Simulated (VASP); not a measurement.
Wanted: the native input for a VASP 6.6.1 run.

```
Task                   : single point
Functional             : PBE
Potentials or basis    : VASP PAW PBE potentials, release 64 (Ni)
Cutoff                 : 520 eV
k mesh                 : 22 × 22 × 22
Occupations            : gaussian, width 0.05 eV
Spin                   : no spin polarisation
Dipole correction      : no
Further INCAR settings : ALGO = Normal; EDIFF = 1e-06; NBANDS = 11
```

The structure of Ni lies in POSCAR:

```
Ni
1.0
    0.0000000000      1.7593096176      1.7593096176
    1.7593096176      0.0000000000      1.7593096176
    1.7593096176      1.7593096176      0.0000000000
Ni
1
Direct
    0.0000000000      0.0000000000      0.0000000000
```

One way to write it, as run:

INCAR

```
ALGO     = Normal         # electronic algorithm
EDIFF    = 1E-6           # SCF threshold, eV
ENCUT    = 520            # plane-wave cutoff, eV
GGA      = PE             # functional
ISIF     = 2              # what is computed and relaxed
ISMEAR   = 0              # smearing method
LASPH    = T              # aspherical terms in the spheres
LCHARG   = F              # write CHGCAR
LREAL    = F              # projectors in reciprocal space
LWAVE    = F              # write WAVECAR
NBANDS   = 11             # bands
NELM     = 100            # most SCF steps
PREC     = Accurate       # precision mode
SIGMA    = 0.05           # smearing width, eV
```

KPOINTS

```
k-points
0
Gamma
  22 22 22
```

Potentials or basis: VASP PAW PBE potentials, release 64 (Ni).

The run is started by

```console
$ cat potpaw_PBE.64/Ni/POTCAR > POTCAR
$ mpirun -np 1 vasp_std > vasp.out
```

Results of the run:

```
Pressure               : -1.3 GPa
Band gap on the k mesh : zero (band 5 reaches 9.34 eV, above the bottom of band 6 at 8.37 eV)
```

Caveat: the run has no spin polarisation.

It took 14 s on 1 thread of Intel(R) Xeon(R) 6975P-C (Granite Rapids) (shared host), peak memory 0.15 GiB.
